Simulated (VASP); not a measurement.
# Cu (I4/mmm) in VASP: further runs, part 2 of 2

VASP 6.6.1. Earlier steps stand in the parts before.

## (3) Relaxation of cell and atoms, PBEsol+D3(BJ)

Contents of INCAR:

```
PREC = Accurate
ENCUT = 600
EDIFF = 1E-7
ISMEAR = -1
SIGMA = 0.15
LREAL = F
LASPH = T
NELM = 120
ALGO = Normal
ISIF = 3
LWAVE = F
LCHARG = F
GGA = PS
IVDW = 12
IBRION = 2
NSW = 50
EDIFFG = -0.03
GGA_COMPAT = F
NELMIN = 4
```

Contents of KPOINTS:

```
Automatic mesh
0
Gamma
  14 14 14
```

Contents of POSCAR:

```
Cu
1.0
   -1.4427930000      1.4427930000      1.3760810000
    1.4427930000     -1.4427930000      1.3760810000
    1.4427930000      1.4427930000     -1.3760810000
Cu
1
Direct
    0.0000000000      0.0000000000      0.0000000000
```

Potentials or basis: VASP PAW PBE potentials, release 64 (Cu).

Command:

```bash
cat potpaw_PBE.64/Cu/POTCAR > POTCAR
mpirun -np 1 vasp_std > vasp.out
```

OUTCAR:

```text
PREC = Accurate
   ENCUT = 600
   EDIFF = 1E-7
   ISMEAR = -1
   LREAL = F
   LASPH = T
   NELM = 120
   ISIF = 3
   GGA = PS
   IVDW = 12
   IBRION = 2
   NSW = 50
   EDIFFG = -0.03
   NELMIN = 4
 IVDW          = 12

 ion  position               nearest neighbor table
   1  0.000  0.000  0.000-

  LATTYP: Found a body centered tetragonal cell.
 ALAT       =     2.8855860000
 C/A-ratio  =     0.9537619049

  Lattice vectors:

 A1 = (  -1.4427930000,   1.4427930000,   1.3760810000)
 A2 = (   1.4427930000,  -1.4427930000,   1.3760810000)
 A3 = (   1.4427930000,   1.4427930000,  -1.3760810000)

Analysis of symmetry for initial positions (statically):
=====================================================================
 Subroutine PRICEL returns:
 Original cell was already a primitive cell.

 Routine SETGRP: Setting up the symmetry group for a
 body centered tetragonal supercell.

 Subroutine GETGRP returns: Found 16 space group operations
 (whereof 16 operations were pure point group operations)
 out of a pool of 16 trial point group operations.

The static configuration has the point symmetry D_4h.

Analysis of symmetry for dynamics (positions and initial velocities):
=====================================================================
 Subroutine PRICEL returns:
 Original cell was already a primitive cell.

 Routine SETGRP: Setting up the symmetry group for a
 body centered tetragonal supercell.

 Subroutine GETGRP returns: Found 16 space group operations
 (whereof 16 operations were pure point group operations)
 out of a pool of 16 trial point group operations.

The dynamic configuration has the point symmetry D_4h.

 Subroutine INISYM returns: Found 16 space group operations
 (whereof 16 operations are pure point group operations),
 and found     1 'primitive' translations

----------------------------------------------------------------------------------------

                                     Primitive cell

  volume of cell :      11.4581
[... 95 lines left out ...]
   POTIM  = 0.5000    time-step for ionic-motion
   TEBEG  =    0.0;   TEEND  =   0.0 temperature during run
   PSTRESS=    0.0 pullay stress
   NELECT =      11.0000    total number of electrons
   NUPDOWN=      -1.0000    fix difference up-down
   EMIN   =  10.00;   EMAX   =-10.00  energy-range for DOS
   EFERMI =   0.00;   METHOD = LEGACY
   ISMEAR =    -1;   SIGMA  =   0.15  broadening in eV -4-tet -1-fermi 0-gaus
   EFERMI_NEDOS =   21; number of points for ismear=-14 and -15
   IALGO  =     38    algorithm
   IMIX   =      4    mixing-type and parameters
     AMIX     =   0.40;   BMIX     =  1.00
     AMIX_MAG =   1.60;   BMIX_MAG =  1.00
  volume/ion in A,a.u.               =      11.46        77.32
  Fermi-wavevector in a.u.,A,eV,Ry     =   1.614985  3.051878 35.486378  2.608175
  Thomas-Fermi vector in A             =   2.709805
   LORBIT       =      0    0 simple, 1 ext, 2 COOP (PROOUT), +10 PAW based schemes
   GGA     = PS    functional components
   LHFCALC =     F    Hartree Fock is set to
   AEXX    =    0.0000 exact exchange contribution
   IVDW    =    12    specifies the selected vdW correction
   LEPSILON=     F    determine dielectric tensor
   LRPA    =     F    only Hartree local field effects (RPA)
 conjugate gradient relaxation of ions
 non-spin polarized calculation
  energy-cutoff  :      600.00
  volume of cell :       11.46
 maximum number of plane-waves:       400
   NGX =  9   NGY =  9   NGZ =  9

--------------------------------------- Ionic step        1  -------------------------------------------

 number of electron      11.0000000 magnetization

 Free energy of the ion-electron system (eV)
  ---------------------------------------------------
  ext. energy  EPLUGINS =         0.00000000
  ---------------------------------------------------
  free energy    TOTEN  =        -4.27948757 eV

  energy without entropy =       -4.25247518  energy(sigma->0) =       -4.26598137

------------------------ aborting loop because EDIFF is reached ----------------------------------------

 Edisp (eV)   -0.54054

 E8    (eV) :    -0.3527
[... 69 lines left out ...]
--------------------------------------- Ionic step        3  -------------------------------------------

 number of electron      11.0000002 magnetization

 Free energy of the ion-electron system (eV)
  ---------------------------------------------------
  ext. energy  EPLUGINS =         0.00000000
  ---------------------------------------------------
  free energy    TOTEN  =        -4.26670013 eV

  energy without entropy =       -4.24060746  energy(sigma->0) =       -4.25365380

 E-fermi :   8.4441     XC(G=0): -13.3825

 val. band max:        8.4335198599   @ k =   0.5000   0.2857   0.0714
 cond. band min:       8.4463022070   @ k =  -0.0714   0.5000   0.0714
 fundamental gap:      0.0127823471
 Fermi energy:         8.4440648585

 k-point     1 :       0.0000    0.0000    0.0000
  band No.  band energies     occupation
      1      -1.5818      2.00000
      2       4.9178      2.00000
      3       5.1314      2.00000
      4       5.1314      2.00000
      5       6.0734      2.00000
      6       6.3039      2.00000
      7      33.7639      0.00000
      8      33.7639      0.00000
      9      35.0449      0.00000
[... 265 lines left out ...]
 k-point    24 :       0.2857    0.1429    0.0000
  band No.  band energies     occupation
      1       2.8600      2.00000
      2       4.3584      2.00000
      3       4.9513      2.00000
      4       6.0511      2.00000
      5       6.4907      2.00000
      6       7.4467      1.99741
      7      17.9335      0.00000
      8      22.6209      0.00000
      9      26.9216      0.00000

 [... further k-points ...]

------------------------ aborting loop because EDIFF is reached ----------------------------------------

 Edisp (eV)   -0.56812

 E8    (eV) :    -0.3707
[... 24 lines left out ...]
  FREE ENERGIE OF THE ION-ELECTRON SYSTEM (eV)
  ---------------------------------------------------
  free  energy   TOTEN  =        -4.8348178341 eV

  energy  without entropy=       -4.8087251667  energy(sigma->0) =       -4.82177150

 reached required accuracy - stopping structural energy minimisation
```

OSZICAR:

```text
N       E                     dE             d eps       ncg     rms          rms(c)
DAV:   1     0.386364944695E+02    0.38636E+02   -0.62683E+03  4520   0.231E+03
[... 24 lines left out ...]
DAV:   1    -0.455142516926E+01   -0.31364E+00   -0.57332E+00  4578   0.664E+01    0.430E+00
DAV:   2    -0.434232978957E+01    0.20910E+00   -0.36472E+00  4602   0.449E+01    0.146E+00
DAV:   3    -0.427507748635E+01    0.67252E-01   -0.52491E-01  4591   0.178E+01    0.645E-01
DAV:   4    -0.426675814244E+01    0.83193E-02   -0.15472E-02  6588   0.192E+00    0.715E-02
DAV:   5    -0.426670341950E+01    0.54723E-04   -0.45667E-04  4951   0.508E-01    0.205E-02
DAV:   6    -0.426669989564E+01    0.35239E-05   -0.11238E-05  6166   0.604E-02    0.243E-03
DAV:   7    -0.426670013216E+01   -0.23652E-06   -0.40803E-07  2783   0.143E-02    0.119E-04
DAV:   8    -0.426670013014E+01    0.20227E-08   -0.22258E-08  2392   0.228E-03
   3 F= -.48348178E+01 E0= -.48217715E+01  d E =-.147865E-01
```

CONTCAR:

```text
Cu
   1.00000000000000
    -1.4194490799077177    1.4194490799077177    1.3530523013816824
     1.4194490799077177   -1.4194490799077177    1.3530523013816824
     1.4194490799077177    1.4194490799077177   -1.3530523013816824
  Cu
     1
Direct
     0.0000000000000000    0.0000000000000000    0.0000000000000000

  0.00000000E+00  0.00000000E+00  0.00000000E+00
```

Run time: 32 s. Hardware: 1 thread of Intel Xeon 8481C, shared host; peak memory 0.17 GiB.

Results:

- Free energy: -4.8348 eV
- Relaxed volume: 10.90 Å³/atom
- Relaxed cell: a = 2.421 Å, b = 2.421 Å, c = 2.421 Å, α = 108.20°, β = 108.20°, γ = 112.04°
- Space group after relaxing (to 0.1 Å): I4/mmm (No. 139)
- Energy gained by relaxing: 14.8 meV/atom
- Ionic steps: 3
- Pressure after relaxing: 0.0 GPa
- Band gap on the k mesh: zero (an odd number of electrons rules out a gap without spin polarisation)
- Dispersion energy per atom: -0.568 eV

Stress tensor (GPa, compression positive):
```
 0.04  0.00  0.00
 0.00  0.04  0.00
 0.00  0.00 -0.14
```

The path:
| step | energy change (eV) | largest force (eV/Å) | pressure (GPa) | volume (Å³) |
| --- | --- | --- | --- | --- |
| 1 | 0.0000 | 0.0000 | -8.11 | 11.46 |
| 2 | -0.0066 | 0.0000 | 7.19 | 10.52 |
| 3 | -0.0148 | 0.0000 | -0.02 | 10.90 |

Final structure:
```
CELL_PARAMETERS angstrom
-1.41945 1.41945 1.35305
1.41945 -1.41945 1.35305
1.41945 1.41945 -1.35305
ATOMIC_POSITIONS crystal
Cu 0.00000 0.00000 0.00000
```

Levels at points of the mesh, in eV from the Fermi level:
```
           k point  band 3  band 4  band 5  band 6  band 7  band 8  band 9
(0.00, 0.00, 0.00)   -3.31   -3.31   -2.37   -2.14   25.32   25.32   26.60
(0.50, 0.00, 0.00)   -2.27   -2.03   -1.41   -0.71    4.95   17.71   18.03
(0.50, 0.50, 0.00)   -2.45   -2.18   -1.44   -1.10    4.41   18.99   19.53
(0.50, 0.50, 0.50)   -1.63   -1.63   -1.57    7.88    7.88    9.81   13.70
```

Caveat: the PAW data sets were made with another functional, which shifts forces and pressure a little.
